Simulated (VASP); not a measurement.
The system is Al2Au.

```xyz
3
Lattice="4.6088 0.0000 0.0000 -2.3044 3.9914 0.0000 0.0000 0.0000 2.9293" Properties=species:S:1:pos:R:3 pbc="T T T"
Al    0.0000    2.6609    1.4647
Al    2.3044    1.3305    1.4647
Au    0.0000    0.0000    0.0000
```

```yaml
Program: VASP 6.6.1
Task: relaxation of cell and atoms
Functional: PBE
Potentials_or_basis: VASP PAW PBE potentials, release 64 (Al, Au)
Cutoff: 600 eV
k_mesh: 12 × 12 × 16
Occupations: gaussian, width 0.1 eV
Spin: no spin polarisation
```

At the start: pressure 0.2 GPa; volume 17.96 Å³/atom.

**Question.** Where does the relaxation end?

**Answer.** Over 7 steps the energy falls by 6.6 meV/atom; space group P6/mmm (No. 191, to 0.1 Å) before and after.

The path:
| step | energy change (eV) | largest force (eV/Å) | pressure (GPa) | volume (Å³) |
| --- | --- | --- | --- | --- |
| 1 | 0.0000 | 0.0000 | 0.16 | 53.89 |
| 2 | -0.0093 | 0.0000 | -0.14 | 54.03 |
| 3 | -0.0177 | 0.0000 | -0.70 | 54.39 |
| 4 | -0.0190 | 0.0000 | -0.64 | 54.31 |
| 5 | -0.0190 | 0.0000 | -0.62 | 54.28 |
| 6 | -0.0193 | 0.0000 | 0.52 | 53.55 |
| 7 | -0.0199 | 0.0000 | 0.01 | 53.87 |

Final structure:
```yaml
crystal:
  lattice:
    - [4.68779, 0.00000, 0.00000]
    - [-2.34389, 4.05974, 0.00000]
    - [0.00000, 0.00000, 2.83075]
  atoms:
    - { symbol: Al, position: [0.33333, 0.66667, 0.50000] }
    - { symbol: Al, position: [0.66667, 0.33333, 0.50000] }
    - { symbol: Au, position: [0.00000, 0.00000, 0.00000] }
```

Time and hardware: the PBE cell relaxation behind this (3 atoms in its input) took 8.9 min of wall time on one MPI rank of Intel Xeon 6975P-C (Granite Rapids). Launch command: `mpirun -np 1 vasp_std > vasp.out`. The host was shared with other jobs, which can slow a run.
